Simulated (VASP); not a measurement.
A run of VASP 6.6.1 is set up as follows.

Contents of INCAR:

```
SYSTEM = Be
PREC = Accurate
ENCUT = 600
EDIFF = 1E-6
ISMEAR = -1
SIGMA = 0.1
LREAL = .False.
LASPH = .True.
NELM = 120
ALGO = Normal
ISIF = 2
LWAVE = .False.
LCHARG = .True.
GGA = PE
LELF = .True.
LVHAR = .True.
NBANDS = 12
GGA_COMPAT = .False.
```

Contents of KPOINTS:

```
Automatic mesh
0
Gamma
  8 8 14
  0 0 0
```

File POSCAR:

```
Be
1.0
    3.6296485265      0.0000000000      0.0000000000
    0.0000000000      3.6296485265      0.0000000000
    0.0000000000      0.0000000000      2.4309370707
Be
4
Direct
    0.2974080000      0.2974080000      0.0000000000
    0.7025920000      0.7025920000      0.0000000000
    0.2025920000      0.7974080000      0.5000000000
    0.7974080000      0.2025920000      0.5000000000
```

Potentials or basis: VASP PAW PBE potentials, release 64 (Be).

Command:

```sh
$ cat potpaw_PBE.64/Be/POTCAR > POTCAR
$ mpirun -np 1 vasp_std > vasp.out
```

(1) What does it give for the band gap on the k mesh?

(2) What does it give for the pressure?

(3) Estimate the largest force.

## Answers

(1) zero (bands 4 and 5 overlap by 1.65 eV).

(2) 0.4 GPa.

(3) 0.372 eV/Å.

Caveat: the stress differs along the axes, from -14 to 7 GPa.

Time and hardware: the PBE single point behind this (4 atoms in its input) needed 56 s (wall time) on one MPI rank of Intel Xeon 8259CL. The host was shared, so the time is rough.
